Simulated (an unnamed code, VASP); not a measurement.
**Two plane-wave programs on TaCl3F**

INCAR

```
PREC = Accurate
ENCUT = 600
EDIFF = 1E-7
ISMEAR = 0
SIGMA = 0.15
LREAL = F
LASPH = T
NELM = 120
ALGO = Normal
ISIF = 3
LWAVE = F
LCHARG = F
GGA = PE
IBRION = 2
NSW = 36
EDIFFG = -0.08
GGA_COMPAT = F
NELMIN = 4
```

The input KPOINTS:

```
Automatic mesh
0
Gamma
  3 3 2
```

POSCAR

```
TaCl3F
1.0
    4.4723291900      0.0000000000      0.0000000000
    0.0000000000      4.4723291900      0.0000000000
    0.0000000000      0.0000000000      5.7866315200
Ta Cl F
1 3 1
Direct
    0.5000000000      0.5000000000      0.9916230200
    0.0000000000      0.0000000000      0.2268915200
    0.0000000000      0.5000000000      0.6927249700
    0.5000000000      0.0000000000      0.6927249700
    0.0000000000      0.0000000000      0.5676180100
```

Input for the unnamed code:

```yaml
crystal:
  lattice:
    - [4.47232919, 0.0, 0.0]
    - [0.0, 4.47232919, 0.0]
    - [0.0, 0.0, 5.78663152]
  atoms:
    - { symbol: Ta, position: [0.5, 0.5, 0.99162302] }
    - { symbol: Cl, position: [0.0, 0.0, 0.22689152] }
    - { symbol: Cl, position: [0.0, 0.5, 0.69272497] }
    - { symbol: Cl, position: [0.5, 0.0, 0.69272497] }
    - { symbol: F, position: [0.0, 0.0, 0.56761801] }
basis:
  ecutwfc: 420
kpoints:
  mp_grid: { grid: [3, 3, 2] }
hamiltonian:
  xc: pbe
scf:
  occupations: { method: gaussian, width: 0.15 }
  lower_state_search: "off"
output:
  forces: true
  stress: true
  eigenvalues: true
relax:
  adjacent_minimum: "off"
  f_tol: 0.08
  max_steps: 16
  cell: { stress_tol: 0.8 }
```

Change from the starting cell: species swapped into the VPbO3 type (P4mm, No. 99).

Alike in both runs: task relaxation of cell and atoms; functional PBE; k mesh 3 × 3 × 2; occupations gaussian, width 0.15 eV; no spin polarisation.

```csv
,VASP,unnamed code
version,VASP 6.6.1,unnamed code
potentials or method,"VASP PAW PBE potentials, release 64 (Ta_pv, Cl, F), cutoff 600 eV","scalar-relativistic, plane waves, PAW"
valence electrons in the cell,39,41
```

The unnamed code gave:

| Item | Value |
| --- | --- |
| gap on the k mesh at the Fermi level, each at its own relaxed structure (eV) | none |
| relaxed volume (Å³/atom) | 23.87 |
| relaxed cell length with the largest relative difference (Å) | 7.364 |

Question: What did VASP give for the same quantities?

Answer: gap on the k mesh at the Fermi level, each at its own relaxed structure (eV): none; relaxed volume (Å³/atom): 23.32; relaxed cell length with the largest relative difference (Å): 7.181.

A gap of «none» marks a metal or a gap that the smearing closes. VASP's potentials hold 39 valence electrons a cell and the unnamed code's 41, so a difference there can come from the potentials and not from the codes.

The k mesh is coarse, so the values compare programs but aren't converged. Neither program's run includes spin-orbit coupling.

Run times:

|  | unnamed code | VASP |
| --- | --- | --- |
| wall time | 36 s | not given |
| run on | 1 thread | 1 core |
| processor | Arm Neoverse V1 | AMD EPYC 9R45 (Zen 5) |
| launch command | `dft run input.yaml --threads 1 --pin off --max-ram 2560MiB --backend cpu --events-out ev --progress --plain --runs-dir out` | `mpirun -np 1 vasp_std > vasp.out` |

Each time is that of a single run on a shared host, so it is rough. The unnamed code's time covers its whole relaxation, of 15 steps. The unnamed code was a development build. These times show the scale of the cost.
